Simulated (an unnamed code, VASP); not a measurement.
In in VASP and in the unnamed code

Contents of INCAR:

```
ALGO = Normal ; EDIFF = 1E-7
ENCUT = 520 ; ISIF = 2
ISMEAR = -1 ; LASPH = True
LCHARG = False ; LREAL = False
LWAVE = False ; NBANDS = 12
NELM = 80 ; PREC = Accurate
SIGMA = 1.0
```

KPOINTS

```
k-points
0
Gamma
  12 12 14
```

POSCAR

```
In
1.0
   -1.6019898026      1.6281983263      2.4755659685
    1.6281983263     -1.6019898026      2.4755659685
    1.5260503434      1.5260503434     -2.4583443292
In
1
Direct
    0.0000000000      0.0000000000      0.0000000000
```

Input for the unnamed code:

```yaml
crystal:
  lattice:
    - [-1.6019898026, 1.6281983263, 2.4755659685]
    - [1.6281983263, -1.6019898026, 2.4755659685]
    - [1.5260503434, 1.5260503434, -2.4583443292]
  atoms:
    - { symbol: In, position: [0.0, 0.0, 0.0] }
hamiltonian:
  xc: lda
  pseudopotentials:
    kind: paw
    paw:
      In: "pseudopotentials/In.paw"
basis:
  ecutwfc: 420
  fft_grid_basis: typed
kpoints:
  mp_grid: { grid: [12, 12, 14], shift: [0, 0, 0] }
magnetization:
  spin_polarized: false
scf:
  occupations: { method: fermi_dirac, width: 1.0 }
  lower_state_search: "off"
output:
  stress: true
```

Alike in both runs: task single point; functional LDA; k mesh 12 × 12 × 14; occupations fermi-dirac, width 1 eV; no spin polarisation.

|  | VASP | unnamed code |
| --- | --- | --- |
| version | VASP 6.6.1 | unnamed code |
| potentials or method | VASP PAW LDA potentials, release 64 (In_d), cutoff 520 eV | plane waves (420 eV) with PAW, scalar-relativistic |
| valence electrons in the cell | 13 | 13 |

The unnamed code gave:

- pressure (GPa): 3.4
- traceless stress, the component that is largest in VASP (GPa): -0.19

**Question.** Estimate VASP's values.

**Answer.** Pressure (GPa): 3.4; traceless stress, the component that is largest in VASP (GPa): -0.20.

LDA's correlation is that of Perdew and Zunger in VASP and of Perdew and Wang (1992) in the unnamed code.

Time and hardware:

|  | VASP | unnamed code |
| --- | --- | --- |
| wall time | not given | 5.2 s |
| run on | 1 core | 2 threads |
| processor | Intel Xeon 6975P-C (Granite Rapids) | Arm Neoverse V1 |
| launch command | `mpirun -np 1 vasp_std > vasp.out` | `dft run input.yaml --threads 2 --pin off --max-ram 5120MiB --backend cpu --events-out ev --progress --plain --runs-dir out` |

Each run was timed once on a shared host, so it is rough. A time includes anything else that the run computed. The unnamed code was a development build. These times show the scale of the cost.
